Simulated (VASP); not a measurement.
# Ho2O (P-6m2) in VASP: relaxation of cell and atoms with PBE

Aim: the relaxation of cell and atoms of Ho2O with PBE.

Program: VASP 6.6.1. These are calculated values, not measurements. Logs are shortened: lines on timing, memory, paths and dates and some standing lists are left out, and cuts for length are marked.

## (1) The cell of the first run

The structure is hexagonal, space group P-6m2 (No. 187). Conventional cell: a = 2.847 Å, b = 2.847 Å, c = 16.391 Å, α = 90.00°, β = 90.00°, γ = 120.00°. Ho (site symmetry -6m2) has 12 Ho at 2.85 to 3.18 Å within 3.8 Å. Within 3.8 Å of Ho (site symmetry 3m) lie 9 Ho at 2.85 to 3.18 Å and 3 O at 3.19 Å. Ho (site symmetry -6m2) has 6 Ho at 2.85 Å and 6 O at 3.19 Å within 3.8 Å. O (site symmetry 3m) has 6 O at 2.85 Å and 6 Ho at 3.19 Å within 3.8 Å.

The cell was generated, and may not be a known phase.

## (2) Relaxation of cell and atoms, PBE

Contents of INCAR:

```
SYSTEM = Ho2O
PREC = Accurate
ENCUT = 600
EDIFF = 1E-7
ISMEAR = 0
SIGMA = 0.2
LREAL = .False.
LASPH = .True.
NELM = 200
ALGO = Normal
ISIF = 3
LWAVE = .False.
LCHARG = .False.
GGA = PE
IBRION = 2
NSW = 36
EDIFFG = -0.08
GGA_COMPAT = .False.
NELMIN = 4
LMAXMIX = 6
```

Contents of KPOINTS:

```
regular mesh
0
Gamma
  6 6 1
  0 0 0
```

Contents of POSCAR:

```
Ho2O
1.0
    2.8467725600      0.0000000000      0.0000000000
   -1.4233862800      2.4653773500      0.0000000000
    0.0000000000      0.0000000000     16.3906672700
Ho O
4 2
Direct
    0.6666666700      0.3333333300      0.5000000000
    0.0000000000      0.0000000000      0.3337369800
    0.0000000000      0.0000000000      0.0000000000
    0.0000000000      0.0000000000      0.6662630200
    0.6666666700      0.3333333300      0.1668329900
    0.6666666700      0.3333333300      0.8331670100
```

Potentials or basis: VASP PAW PBE potentials, release 64 (Ho_3, O), 4f in core.

Run with:

```
$ cat potpaw_PBE.64/Ho_3/POTCAR potpaw_PBE.64/O/POTCAR > POTCAR
$ mpirun -np 1 vasp_std > vasp.out
```

OUTCAR:

```text
SYSTEM = Ho2O
   PREC = Accurate
   ENCUT = 600
   EDIFF = 1E-7
   ISMEAR = 0
   LREAL = .False.
   LASPH = .True.
   NELM = 200
   ISIF = 3
   GGA = PE
   IBRION = 2
   NSW = 36
   EDIFFG = -0.08
   NELMIN = 4

 ion  position               nearest neighbor table
   1  0.667  0.333  0.500-   2 3.18   4 3.18   2 3.18   4 3.18   2 3.18   4 3.18
   2  0.000  0.000  0.334-   1 3.18   1 3.18   1 3.18
   3  0.000  0.000  0.000-
   4  0.000  0.000  0.666-   1 3.18   1 3.18   1 3.18
   5  0.667  0.333  0.167-
   6  0.667  0.333  0.833-

  LATTYP: Found a hexagonal cell.
 ALAT       =     2.8467725600
 C/A-ratio  =     5.7576314667

  Lattice vectors:

 A1 = (   2.8467725600,   0.0000000000,   0.0000000000)
 A2 = (  -1.4233862800,   2.4653773500,   0.0000000000)
 A3 = (   0.0000000000,   0.0000000000,  16.3906672700)

Analysis of symmetry for initial positions (statically):
=====================================================================
 Subroutine PRICEL returns:
 Original cell was already a primitive cell.

 Routine SETGRP: Setting up the symmetry group for a
 hexagonal supercell.

 Subroutine GETGRP returns: Found 12 space group operations
 (whereof 12 operations were pure point group operations)
 out of a pool of 24 trial point group operations.

The static configuration has the point symmetry D_3h.

Analysis of symmetry for dynamics (positions and initial velocities):
=====================================================================
 Subroutine PRICEL returns:
 Original cell was already a primitive cell.

 Routine SETGRP: Setting up the symmetry group for a
 hexagonal supercell.

 Subroutine GETGRP returns: Found 12 space group operations
 (whereof 12 operations were pure point group operations)
 out of a pool of 24 trial point group operations.

The dynamic configuration has the point symmetry D_3h.

 Subroutine INISYM returns: Found 12 space group operations
 (whereof 12 operations are pure point group operations),
 and found     1 'primitive' translations

----------------------------------------------------------------------------------------

                                     Primitive cell

  volume of cell :     115.0357

  direct lattice vectors                    reciprocal lattice vectors
     2.846772560  0.000000000  0.000000000     0.351274989  0.202808710  0.000000000
    -1.423386280  2.465377350  0.000000000     0.000000000  0.405617420  0.000000000
     0.000000000  0.000000000 16.390667270     0.000000000  0.000000000  0.061010329

  length of vectors
     2.846772560  2.846772555 16.390667270     0.405617419  0.405617420  0.061010329

  position of ions in fractional coordinates (direct lattice)
     0.666666670  0.333333330  0.500000000
     0.000000000  0.000000000  0.333736980
     0.000000000  0.000000000  0.000000000
     0.000000000  0.000000000  0.666263020
     0.666666670  0.333333330  0.166832990
     0.666666670  0.333333330  0.833167010

  ion indices of the primitive-cell ions
   primitive index   ion index
                 1           1
                 2           2
                 3           3
                 4           4
                 5           5
                 6           6

----------------------------------------------------------------------------------------

 KPOINTS: regular mesh

Automatic generation of k-mesh.
 Grid dimensions read from file:
 generate k-points for:    6    6    1

 Generating k-lattice:

  Cartesian coordinates                     Fractional coordinates (reciprocal lattice)
     0.058545832  0.033801452  0.000000000     0.166666667 -0.000000000  0.000000000
     0.000000000  0.067602903  0.000000000     0.000000000  0.166666667  0.000000000
     0.000000000  0.000000000  0.061010329     0.000000000  0.000000000  1.000000000

  Length of vectors
     0.067602903  0.067602903  0.061010329

  Shift w.r.t. Gamma in fractional coordinates (k-lattice)
     0.000000000  0.000000000  0.000000000

 Subroutine IBZKPT returns following result:
 ===========================================

 Found      7 irreducible k-points:

 Following reciprocal coordinates:
            Coordinates               Weight
  0.000000  0.000000  0.000000      1.000000
  0.166667  0.000000  0.000000      6.000000
  0.333333  0.000000  0.000000      6.000000
  0.500000  0.000000  0.000000      3.000000
  0.166667  0.166667  0.000000      6.000000
  0.333333  0.166667  0.000000     12.000000
  0.333333  0.333333  0.000000      2.000000
   k-points           NKPTS =      7   k-points in BZ     NKDIM =      7   number of bands    NBANDS=     28
   number of dos      NEDOS =    301   number of ions     NIONS =      6
   total plane-waves  NPLWV =  80640
   dimension x,y,z NGX =    24 NGY =   24 NGZ =  140
   dimension x,y,z NGXF=    48 NGYF=   48 NGZF=  280
   ions per type =               4   2
   NGX,Y,Z   is equivalent  to a cutoff of  14.02, 14.02, 14.20 a.u.
   NGXF,Y,Z  is equivalent  to a cutoff of  28.03, 28.03, 28.40 a.u.
 SYSTEM =  Ho2O
   PREC   = accura    normal or accurate (medium, high low for compatibility)
   ISTART =      0    job   : 0-new  1-cont  2-samecut
   ICHARG =      2    charge: 1-file 2-atom 10-const
   ISPIN  =      1    spin polarized calculation?
   LNONCOLLINEAR =      F non collinear calculations
   LSORBIT =      F    spin-orbit coupling
   LASPH  =      T    aspherical Exc in radial PAW
   ENCUT  =  600.0 eV  44.10 Ry    6.64 a.u.   5.69  5.69 32.74*2*pi/ulx,y,z
   NELM   =    200;   NELMIN=  4; NELMDL= -5     # of ELM steps
   EDIFF  = 0.1E-06   stopping-criterion for ELM
   LREAL  =      F    real-space projection
   EDIFFG = -.8E-01   stopping-criterion for IOM
   NSW    =     36    number of steps for IOM
   IBRION =      2    ionic relax: 0-MD 1-quasi-New 2-CG
   NFREE  =      1    steps in history (QN), initial steepest desc. (CG)
   ISIF   =      3    stress and relaxation
   ISYM   =      2    0-nonsym 1-usesym 2-fastsym
   POTIM  = 0.5000    time-step for ionic-motion
   TEBEG  =    0.0;   TEEND  =   0.0 temperature during run
   PSTRESS=    0.0 pullay stress
   NELECT =      48.0000    total number of electrons
   NUPDOWN=      -1.0000    fix difference up-down
   EMIN   =  10.00;   EMAX   =-10.00  energy-range for DOS
   EFERMI =   0.00;   METHOD = LEGACY
   ISMEAR =     0;   SIGMA  =   0.20  broadening in eV -4-tet -1-fermi 0-gaus
   EFERMI_NEDOS =   21; number of points for ismear=-14 and -15
   IALGO  =     38    algorithm
   IMIX   =      4    mixing-type and parameters
     AMIX     =   0.40;   BMIX     =  1.00
     AMIX_MAG =   1.60;   BMIX_MAG =  1.00
  volume/ion in A,a.u.               =      19.17       129.38
  Fermi-wavevector in a.u.,A,eV,Ry     =   1.223332  2.311762 20.361676  1.496541
  Thomas-Fermi vector in A             =   2.358447
   LORBIT       =      0    0 simple, 1 ext, 2 COOP (PROOUT), +10 PAW based schemes
   GGA     = PE    functional components
   LHFCALC =     F    Hartree Fock is set to
   AEXX    =    0.0000 exact exchange contribution
   IVDW    =     0    specifies the selected vdW correction
   LEPSILON=     F    determine dielectric tensor
   LRPA    =     F    only Hartree local field effects (RPA)
 conjugate gradient relaxation of ions
 non-spin polarized calculation
 Gauss-broadening in eV      SIGMA  =   0.20
  energy-cutoff  :      600.00
  volume of cell :      115.04
 maximum number of plane-waves:      3860
 NGX is ok and might be reduce to    24
   NGX = 11   NGY = 11   NGZ = 65

--------------------------------------- Ionic step        1  -------------------------------------------

 number of electron      48.0000001 magnetization

 Free energy of the ion-electron system (eV)
  ---------------------------------------------------
  ext. energy  EPLUGINS =         0.00000000
  ---------------------------------------------------
  free energy    TOTEN  =       -21.51950689 eV

  energy without entropy =      -21.34286983  energy(sigma->0) =      -21.43118836

------------------------ aborting loop because EDIFF is reached ----------------------------------------

  FORCE on cell =-STRESS in cart. coord.  units (eV):
  Direction    XX          YY          ZZ          XY          YZ          ZX
  --------------------------------------------------------------------------------------
  -------------------------------------------------------------------------------------
  Total       26.1309841     26.1309840    -17.8157342      0.0000000      0.0000000      0.0000000
  in kB      363.9431430    363.9431413   -248.1312713      0.0000000      0.0000000      0.0000000
  external PRESSURE =     159.9183377 kB  Pullay stress =       0.0000000 kB
[... 101 lines left out ...]
  FREE ENERGIE OF THE ION-ELECTRON SYSTEM (eV)
  ---------------------------------------------------
  free  energy   TOTEN  =       -32.3450483676 eV

  energy  without entropy=      -32.2575019897  energy(sigma->0) =      -32.30127518

 E-fermi :   2.1475     XC(G=0):  -9.4904

 val. band max:        2.1305740188   @ k =   0.5000   0.0000   0.0000
 cond. band min:       2.1956018704   @ k =   0.3333   0.0000   0.0000
 fundamental gap:      0.0650278516
 Fermi energy:         2.1475105314

 k-point     1 :       0.0000    0.0000    0.0000
  band No.  band energies     occupation
      1     -23.0026      2.00000
      2     -22.9178      2.00000
      3     -22.9178      2.00000
      4     -22.4032      2.00000
      5     -22.2181      2.00000
      6     -22.0706      2.00000
[... 206 lines left out ...]
     27       3.2696      0.00000
     28       3.8470      0.00000

[... ionic steps 4 to 16 ...]

--------------------------------------- Ionic step       17  -------------------------------------------

 number of electron      48.0000014 magnetization

------------------------ aborting loop because EDIFF is reached ----------------------------------------

  FORCE on cell =-STRESS in cart. coord.  units (eV):
  Direction    XX          YY          ZZ          XY          YZ          ZX
  --------------------------------------------------------------------------------------
  -------------------------------------------------------------------------------------
  Total        1.7622986      1.7622986      0.7590758      0.0000000      0.0000000     -0.0000000
  in kB       24.6715668     24.6715667     10.6267975      0.0000000      0.0000000     -0.0000000
  external PRESSURE =      19.9899770 kB  Pullay stress =       0.0000000 kB
[... 65 lines left out ...]
  energy  without entropy=      -37.4858410115  energy(sigma->0) =      -37.56767484

--------------------------------------- Ionic step       19  -------------------------------------------

 number of electron      47.9999995 magnetization

 Free energy of the ion-electron system (eV)
  ---------------------------------------------------
  ext. energy  EPLUGINS =         0.00000000
  ---------------------------------------------------
  free energy    TOTEN  =       -37.67488132 eV

  energy without entropy =      -37.50717430  energy(sigma->0) =      -37.59102781

 E-fermi :   4.5556     XC(G=0): -10.7519

 val. band max:        4.5198771361   @ k =   0.3333   0.1667   0.0000
 cond. band min:       4.5633215037   @ k =   0.5000   0.0000   0.0000
 fundamental gap:      0.0434443676
 Fermi energy:         4.5555766551

 k-point     1 :       0.0000    0.0000    0.0000
  band No.  band energies     occupation
      1     -20.6952      2.00000
      2     -19.8354      2.00000
      3     -19.6644      2.00000
      4     -19.6644      2.00000
      5     -19.6530      2.00000
      6     -19.1884      2.00000
[... 239 lines left out ...]
  FREE ENERGIE OF THE ION-ELECTRON SYSTEM (eV)
  ---------------------------------------------------
  free  energy   TOTEN  =       -37.6748813230 eV

  energy  without entropy=      -37.5071742985  energy(sigma->0) =      -37.59102781

 reached required accuracy - stopping structural energy minimisation
```

Run time: 17 min. Hardware: 1 thread of Intel Xeon 6975P-C (Granite Rapids), shared host; peak memory 0.3 GiB.

What came out:

```
Free energy                           : -37.6749 eV
Relaxed volume                        : 19.57 Å³/atom
Relaxed cell                          : a = 3.339 Å, b = 3.339 Å, c = 12.158 Å, α = 90.00°, β = 90.00°, γ = 120.00°
Space group after relaxing (to 0.1 Å) : P-6m2 (No. 187)
Energy gained by relaxing             : 2692.6 meV/atom
Ionic steps                           : 19
Pressure after relaxing               : 0.3 GPa
Largest force after relaxing          : 0.012 eV/Å
Band gap on the k mesh                : zero (bands 24 and 25 overlap by 0.27 eV)
```

Forces on the atoms (eV/Å):
```
Ho   0.000  0.000  0.000
Ho   0.000  0.000  0.009
Ho   0.000  0.000  0.000
Ho   0.000  0.000 -0.009
O    0.000  0.000  0.012
O    0.000  0.000 -0.012
```

Step by step:
```
step  energy change (eV)  largest force (eV/Å)  pressure (GPa)  volume (Å³)
   1              0.0000                3.2527           15.99       115.04
   2             -9.3469                4.5099           -7.30       144.32
   3            -10.8255                3.5217          -12.62       157.47
   4            -10.7386                3.8727          -11.32       153.96
   5            -13.3899                2.7074           -4.22       124.87
   6            -13.3719                2.4684           -2.56       121.80
   7            -14.6797                1.1398            6.97       110.46
   8            -14.7350                1.3108           10.37       107.71
   9            -15.6762                0.9158            1.68       117.60
  10            -15.7503                0.6863           -2.17       123.49
  11            -15.7631                0.7592           -1.15       121.75
  12            -15.8316                0.7681           -0.86       120.29
  13            -15.9752                0.6072            0.53       115.93
  14            -15.6148                0.4938            8.58       107.39
  15            -15.9897                0.5125            1.11       114.79
  16            -16.0411                0.4144            1.16       114.71
  17            -16.1270                0.0833            2.00       114.44
  18            -16.1300                0.0439            2.40       114.36
  19            -16.1554                0.0122            0.29       117.42
```

Final structure:
```
Ho O
1.0
     3.33945    0.00000    0.00000
    -1.66972    2.89205    0.00000
     0.00000    0.00000   12.15808
Ho O
4 2
Direct
  0.66667 0.33333 0.50000
  0.00000 0.00000 0.26034
  0.00000 0.00000 0.00000
  0.00000 0.00000 0.73966
  0.66667 0.33333 0.11868
  0.66667 0.33333 0.88133
```

Caveat: the k points lie up to 0.52 Å⁻¹ apart in the final cell; a cell axis changed by over 15 % at a fixed basis, so the end point is rough; spin-orbit coupling is left out, which moves the levels of the heavy elements; the 4f electrons are frozen in the core, so they carry no moment and show no levels; the run has no spin polarisation.

The gap in the log of VASP goes by the Fermi energy; the results here count the filled bands.